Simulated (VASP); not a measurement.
Here is a VASP 6.6.1 calculation.

Contents of INCAR:

```
SYSTEM = TiAl14N16
ALGO = Normal
EDIFF = 1E-6
ENCUT = 520
GGA = PE
GGA_COMPAT = .FALSE.
ISIF = 2
ISMEAR = -1
LASPH = .TRUE.
LCHARG = .FALSE.
LREAL = Auto
LWAVE = .FALSE.
NBANDS = 88
NELECT = 136.0
NELM = 120
PREC = Accurate
SIGMA = 0.01
```

The input KPOINTS:

```
k-points
0
G
  1 1 1
  0 0 0
```

File POSCAR:

```
TiAl14N16
1.0
    6.2595139102      0.0000000601      0.0000000000
   -3.1297570100      5.4208980298      0.0000000000
    0.0000000000      0.0000000000     10.0348065900
Ti N Al
1 16 14
Direct
    0.1686948402      0.3309020476      0.4795852690
    0.3359585965      0.1636358177      0.4759382163
    0.1546709009      0.3449232507      0.2066934004
    0.3318525375      0.1677364328      0.9392531999
    0.1632410919      0.3363447424      0.6905671896
    0.3435711714      0.6800647914      0.4448701097
    0.1544436095      0.8141647825      0.1866726783
    0.3350549539      0.6645998095      0.9442049891
    0.1643961574      0.8281549824      0.6960159855
    0.8195325215      0.1560241198      0.4448678865
    0.6854243625      0.3451458001      0.1866750080
    0.8349901117      0.1645355959      0.9442063804
    0.6714366412      0.3351922348      0.6960171071
    0.8348179355      0.6647731954      0.4446783651
    0.6653487144      0.8342445542      0.1945284468
    0.8312467189      0.6683408989      0.9415114673
    0.6671259775      0.8324682224      0.6937672934
    0.3318552103      0.1677337451      0.7458874966
    0.1687195126      0.3308712094      1.0169135833
    0.3270876050      0.6727774365      0.2422478349
    0.1632917236      0.8300824807      0.5014253709
    0.3315234635      0.6640586953      0.7536747459
    0.1668548767      0.8356506412      1.0065454435
    0.8268157819      0.1725053333      0.2422475321
    0.6695107833      0.3362997468      0.5014254994
    0.8355302405      0.1680656712      0.7536774212
    0.6639385198      0.3327348537      1.0065467034
    0.8369391448      0.6626529388      0.2418384964
    0.6702121921      0.8293827866      0.5019527385
    0.8338318329      0.6657583044      0.7541221231
    0.6667670589      0.8328242310      1.0020494055
```

Potentials or basis: VASP PAW PBE potentials, release 64 (Ti_sv, N, Al).

Run with:

```sh
$ cat potpaw_PBE.64/Ti_sv/POTCAR potpaw_PBE.64/N/POTCAR potpaw_PBE.64/Al/POTCAR > POTCAR
$ mpirun -np 1 vasp_gam > vasp.out
```

Estimate the largest force.

0.070 eV/Å.

Forces in eV/Å, atoms in the order of the input:
```
Ti  -0.037  0.022  0.012
N    0.060 -0.035 -0.004
N   -0.002  0.001  0.000
N    0.006 -0.004  0.004
N    0.005 -0.003  0.011
N    0.000  0.034 -0.013
N   -0.001 -0.002  0.002
N   -0.002  0.003  0.002
N   -0.001  0.000  0.003
N   -0.030 -0.018 -0.013
N    0.001  0.002  0.002
N   -0.003  0.001  0.002
N   -0.001  0.001  0.003
N    0.001 -0.001 -0.004
N    0.001  0.000  0.010
N    0.002 -0.001  0.004
N    0.002 -0.001  0.000
Al   0.001 -0.001 -0.007
Al   0.002 -0.001 -0.006
Al   0.007  0.004  0.012
Al   0.000 -0.004 -0.002
Al  -0.002 -0.001 -0.005
Al  -0.002  0.006 -0.009
Al   0.001 -0.008  0.012
Al   0.003  0.001 -0.003
Al   0.001  0.002 -0.006
Al  -0.006 -0.002 -0.009
Al  -0.005  0.003  0.007
Al   0.001  0.000  0.002
Al   0.000 -0.001 -0.002
Al  -0.001  0.000 -0.002
```

Caveat: the k points lie up to 1.16 Å⁻¹ apart, too coarse for converged energies, forces and pressures; the cell carries a net charge on a neutralising background, which shifts energy and pressure.

Time and hardware: the PBE single point behind this (31 atoms in its input) took 58 s on one MPI rank of Intel Xeon 8481C. The host was shared with other jobs.
